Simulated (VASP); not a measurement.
**HfO2: single point with LDA**

Crystal: HfO2.

```
Hf O
1.0
     0.00000    2.50088    2.50088
     2.50088    0.00000    2.50088
     2.50088    2.50088    0.00000
Hf O
1 2
Direct
  0.00000 0.00000 0.00000
  0.25000 0.25000 0.25000
  0.75000 0.75000 0.75000
```

| Item | Value |
| --- | --- |
| Program | VASP 6.6.1 |
| Task | single point |
| Functional | LDA |
| Potentials or basis | VASP PAW LDA potentials, release 64 (Hf_pv, O) |
| Cutoff | 600 eV |
| k mesh | 8 × 8 × 8 |
| Occupations | gaussian, width 0.02 eV |
| Spin | no spin polarisation |
| Dipole correction | no |
| Further INCAR settings | ALGO = Normal; EDIFF = 1e-06; NBANDS = 18 |

```
Pressure               : -3.6 GPa
Band gap on the k mesh : 3.70 eV
```

Levels at points of the mesh, in eV from the valence-band top:
| k point | band 8 | band 9 | band 10 | band 11 | band 12 | band 13 | band 14 | band 15 |
| --- | --- | --- | --- | --- | --- | --- | --- | --- |
| (0.00, 0.00, 0.00) | -5.66 | -0.63 | -0.63 | -0.63 | 3.78 | 3.78 | 6.02 | 10.89 |
| (0.50, 0.00, 0.00) | -3.13 | -2.85 | -1.88 | -1.88 | 4.57 | 4.57 | 7.33 | 8.93 |
| (0.50, 0.50, 0.00) | -3.57 | -1.62 | -1.62 | 0.00 | 3.70 | 5.54 | 6.97 | 8.45 |

It took 14 s on 1 thread of Intel Xeon 8481C, on a shared host, peak memory 0.15 GiB.

Caveat: the cell stands under tension; spin-orbit coupling is left out, which moves the levels of the heavy elements. A k mesh can miss the band edges.
